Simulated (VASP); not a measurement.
# Rb3W (Pm-3m) in VASP: further runs, part 2 of 2

VASP 6.6.1. The steps go on from the part before.

### 5 Relaxation of cell and atoms, PBE

This run uses another cell than the first one, of 46.14 Å³/atom.

The input, INCAR:

```
SYSTEM = Rb3W
PREC = Accurate
ENCUT = 600
EDIFF = 1E-7
ISMEAR = 0
SIGMA = 0.1
LREAL = .FALSE.
LASPH = .TRUE.
NELM = 60
ALGO = Fast
ISIF = 3
LWAVE = .FALSE.
LCHARG = .FALSE.
GGA = PE
IBRION = 2
NSW = 100
EDIFFG = -0.01
```

The input, KPOINTS:

```
Automatic mesh
0
G
  8 8 8
  0 0 0
```

The input, POSCAR:

```
Rb3W
1.0
    5.6935841264      0.0000000000      0.0000000000
    0.0000000000      5.6935841264      0.0000000000
    0.0000000000      0.0000000000      5.6935841264
Rb W
3 1
Direct
    0.0000000000      0.5000000000      0.5000000000
    0.5000000000      0.0000000000      0.5000000000
    0.5000000000      0.5000000000      0.0000000000
    0.0000000000      0.0000000000      0.0000000000
```

Potentials or basis: VASP PAW PBE potentials, release 64 (Rb_sv, W_sv).

Started as:

```bash
$ cat potpaw_PBE.64/Rb_sv/POTCAR potpaw_PBE.64/W_sv/POTCAR > POTCAR
$ mpirun -np 1 vasp_std > vasp.out
```

OUTCAR:

```text
SYSTEM = Rb3W
   PREC = Accurate
   ENCUT = 600
   EDIFF = 1E-7
   ISMEAR = 0
   LREAL = .FALSE.
   LASPH = .TRUE.
   NELM = 60
   ISIF = 3
   GGA = PE
   IBRION = 2
   NSW = 100
   EDIFFG = -0.01

 ion  position               nearest neighbor table
   1  0.000  0.500  0.500-   2 4.03   3 4.03   4 4.03   3 4.03   4 4.03   2 4.03   4 4.03   4 4.03
                             2 4.03   3 4.03   3 4.03   2 4.03
   2  0.500  0.000  0.500-   1 4.03   3 4.03   4 4.03   3 4.03   4 4.03   1 4.03   3 4.03   3 4.03
                             1 4.03   4 4.03   4 4.03   1 4.03
   3  0.500  0.500  0.000-   1 4.03   2 4.03   4 4.03   1 4.03   2 4.03   2 4.03   4 4.03   2 4.03
                             1 4.03   4 4.03   1 4.03   4 4.03
   4  0.000  0.000  0.000-   1 4.03   2 4.03   3 4.03   1 4.03   2 4.03   1 4.03   3 4.03   1 4.03
                             2 4.03   3 4.03   2 4.03   3 4.03

  LATTYP: Found a simple cubic cell.
 ALAT       =     5.6935841264

  Lattice vectors:

[... 269 lines left out ...]
  energy without entropy =       -7.49489319  energy(sigma->0) =       -7.55623125

 E-fermi :   1.4568     XC(G=0):  -7.4922

 val. band max:        1.4560049505   @ k =   0.3750   0.1250   0.1250
 cond. band min:       1.4580105458   @ k =   0.5000   0.1250   0.1250
 fundamental gap:      0.0020055953
 Fermi energy:         1.4568468184

 k-point     1 :       0.0000    0.0000    0.0000
  band No.  band energies     occupation
      1     -72.3738      2.00000
      2     -36.5478      2.00000
      3     -36.5478      2.00000
      4     -36.5478      2.00000
      5     -26.7086      2.00000
      6     -26.6388      2.00000
[... 637 lines left out ...]
     23       1.8002      0.00000
     24       2.0982      0.00000

 [... further k-points ...]

------------------------ aborting loop because EDIFF is reached ----------------------------------------

  FORCE on cell =-STRESS in cart. coord.  units (eV):
  Direction    XX          YY          ZZ          XY          YZ          ZX
  --------------------------------------------------------------------------------------
  -------------------------------------------------------------------------------------
  Total        0.0068223      0.0068223      0.0068223      0.0000000     -0.0000000      0.0000000
  in kB        0.0578817      0.0578817      0.0578817      0.0000000     -0.0000000      0.0000000
  external PRESSURE =       0.0578817 kB  Pullay stress =       0.0000000 kB
[... 19 lines left out ...]
  FREE ENERGIE OF THE ION-ELECTRON SYSTEM (eV)
  ---------------------------------------------------
  free  energy   TOTEN  =        -7.6175693108 eV

  energy  without entropy=       -7.4948931857  energy(sigma->0) =       -7.55623125

 reached required accuracy - stopping structural energy minimisation
```

OSZICAR:

```text
N       E                     dE             d eps       ncg     rms          rms(c)
DAV:   1     0.336336090820E+03    0.33634E+03   -0.20032E+04  1768   0.165E+03
DAV:   2     0.184118107939E+02   -0.31792E+03   -0.31532E+03  2288   0.373E+02
DAV:   3    -0.693252413679E+01   -0.25344E+02   -0.25216E+02  2768   0.876E+01
DAV:   4    -0.785559357520E+01   -0.92307E+00   -0.90004E+00  2128   0.150E+01
[... 113 lines left out ...]
RMM:  28    -0.761756886883E+01   -0.12183E-06   -0.12989E-06   582   0.243E-03    0.108E-03
RMM:  29    -0.761756902298E+01   -0.15415E-06   -0.16609E-06   566   0.233E-03    0.115E-03
RMM:  30    -0.761756911242E+01   -0.89437E-07   -0.10097E-06   571   0.224E-03    0.119E-03
RMM:  31    -0.761756923409E+01   -0.12167E-06   -0.13346E-06   560   0.216E-03    0.123E-03
RMM:  32    -0.761756931077E+01   -0.76678E-07   -0.84415E-07   546   0.208E-03
   3 F= -.76175693E+01 E0= -.75562312E+01  d E =-.241526E-02
```

CONTCAR:

```text
Rb3W
   1.00000000000000
     5.7372105946244725   -0.0000000000000000   -0.0000000000000000
    -0.0000000000000000    5.7372105946244725   -0.0000000000000000
     0.0000000000000000   -0.0000000000000000    5.7372105946244725
  Rb              W
     3     1
Direct
     0.0000000000000000    0.5000000000000000    0.5000000000000000
     0.5000000000000000    0.0000000000000000    0.5000000000000000
     0.5000000000000000    0.5000000000000000    0.0000000000000000
     0.0000000000000000    0.0000000000000000    0.0000000000000000

  0.00000000E+00  0.00000000E+00  0.00000000E+00
  0.00000000E+00  0.00000000E+00  0.00000000E+00
  0.00000000E+00  0.00000000E+00  0.00000000E+00
  0.00000000E+00  0.00000000E+00  0.00000000E+00
```

Run time: 21 min. Hardware: 1 thread of Intel Xeon Platinum 8488C (Sapphire Rapids), shared host; peak memory 0.46 GiB.

What came out:

* Free energy: -7.6176 eV
* Relaxed volume: 47.21 Å³/atom
* Relaxed cell: a = 5.737 Å, b = 5.737 Å, c = 5.737 Å, α = 90.00°, β = 90.00°, γ = 90.00°
* Space group after relaxing (to 0.1 Å): Pm-3m (No. 221)
* Energy gained by relaxing: 0.6 meV/atom
* Ionic steps: 3
* Pressure after relaxing: 0.0 GPa
* Band gap on the k mesh: zero (an odd number of electrons rules out a gap without spin polarisation)

Step by step:
| step | energy change (eV) | largest force (eV/Å) | pressure (GPa) | volume (Å³) |
| --- | --- | --- | --- | --- |
| 1 | 0.0000 | 0.0000 | 0.18 | 184.57 |
| 2 | -0.0013 | 0.0000 | 0.12 | 185.95 |
| 3 | -0.0024 | 0.0000 | 0.01 | 188.84 |

Final structure:
```cif
data_structure
_symmetry_space_group_name_H-M 'P 1'
_symmetry_Int_Tables_number 1
_cell_length_a 5.7372
_cell_length_b 5.7372
_cell_length_c 5.7372
_cell_angle_alpha 90.000
_cell_angle_beta 90.000
_cell_angle_gamma 90.000
_cell_volume 188.84
loop_
_atom_site_label
_atom_site_type_symbol
_atom_site_fract_x
_atom_site_fract_y
_atom_site_fract_z
_atom_site_occupancy
Rb1 Rb 0.00000 0.50000 0.50000 1
Rb2 Rb 0.50000 0.00000 0.50000 1
Rb3 Rb 0.50000 0.50000 0.00000 1
W1 W 0.00000 0.00000 0.00000 1
```

Caveat: spin-orbit coupling is left out, which moves the levels of the heavy elements.
